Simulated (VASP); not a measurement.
Set up this calculation in VASP 6.6.1, as the native input.

```yaml
Task: relaxation of cell and atoms
Functional: PBE
Potentials_or_basis: VASP PAW PBE potentials, release 64 (Be)
Cutoff: 600 eV
k_mesh: 12 × 12 × 12
Occupations: gaussian, width 0.1 eV
Spin: no spin polarisation
Dipole_correction: no
Further_INCAR_settings: ALGO = Fast; EDIFF = 1e-06; IBRION = 2; EDIFFG = -0.01; NSW = 100; ISIF = 3
```

The structure of Be lies in POSCAR:

```
Be
1.0
    2.9995170000      1.7317719000      2.1031720000
   -2.9995170000      1.7317719000      2.1031720000
    0.0000000000     -3.4635439000      2.1031720000
Be
8
Direct
    0.8074740000      0.1925260000      0.5000000000
    0.6956660000      0.3043340000      0.0000000000
    0.2540050000      0.2540050000      0.2540050000
    0.1925260000      0.5000000000      0.8074740000
    0.5000000000      0.8074740000      0.1925260000
    0.7459950000      0.7459950000      0.7459950000
    0.0000000000      0.6956660000      0.3043340000
    0.3043340000      0.0000000000      0.6956660000
```

The cell was generated, and may not be a known phase.

The input as run:

INCAR

```
SYSTEM = Be
PREC = Accurate ; ENCUT = 600
EDIFF = 1E-6 ; ISMEAR = 0
SIGMA = 0.1 ; LREAL = .FALSE.
LASPH = .TRUE. ; NELM = 80
ALGO = Fast ; ISIF = 3
LWAVE = .FALSE. ; LCHARG = .FALSE.
GGA = PE ; IBRION = 2
NSW = 100 ; EDIFFG = -0.01
```

KPOINTS

```
Automatic mesh
0
G
  12 12 12
  0 0 0
```

Potentials or basis: VASP PAW PBE potentials, release 64 (Be).

Command:

```console
$ cat potpaw_PBE.64/Be/POTCAR > POTCAR
$ mpirun -np 1 vasp_std > vasp.out
```

It gave:

The relaxed volume is 8.20 Å³/atom and the relaxed cell is a = 4.054 Å, b = 4.054 Å, c = 4.054 Å, α = 95.53°, β = 95.53°, γ = 95.53°. The space group after relaxing (to 0.1 Å) is R-3c (No. 167) and the energy gained by relaxing is 0.0 meV/atom. The ionic steps are 2, the pressure after relaxing is 0.0 GPa and the largest force after relaxing is 0.003 eV/Å. The band gap on the k mesh is zero (bands 8 and 9 overlap by 3.11 eV).

It took 4 min on 1 thread of Intel Xeon 8259CL, on a shared host, peak memory 0.29 GiB.
